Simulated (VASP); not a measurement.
A run of VASP 6.6.1:

INCAR

```
PREC = Accurate
ENCUT = 500
EDIFF = 1E-6
ISMEAR = 0
SIGMA = 0.2
LREAL = F
LASPH = T
NELM = 120
ALGO = Normal
ISIF = 2
LWAVE = F
LCHARG = F
GGA = PE
NBANDS = 24
GGA_COMPAT = F
```

KPOINTS

```
regular mesh
0
Gamma
  5 5 2
```

POSCAR

```
SiP5
1.0
    4.7303368021     -0.0000000033      0.0000000000
   -2.3651683982      4.0965918407      0.0000000000
    0.0000000000      0.0000000000      7.0547968505
Si P
1 5
Direct
    0.3333333333      0.6666666667      0.6203024328
    0.5091605720      0.4908394280      0.8703614503
    0.5091605720      0.0183211441      0.8703614503
    0.9816788559      0.4908394280      0.8703614503
    0.3333333333      0.6666666667      0.3072857827
    0.6666666667      0.3333333333      0.2943065337
```

Potentials or basis: VASP PAW PBE potentials, release 64 (Si, P).

Run with:

```sh
$ cat potpaw_PBE.64/Si/POTCAR potpaw_PBE.64/P/POTCAR > POTCAR
$ mpirun -np 1 vasp_std > vasp.out
```

Hardware: 1 thread of Intel Xeon 8481C, on a shared host.

Q: How long does it take, and how much memory?

A: It took 26 s on 1 thread of Intel Xeon 8481C (shared host), peak memory 0.24 GiB. Counts: scf iterations 15, k points 10.
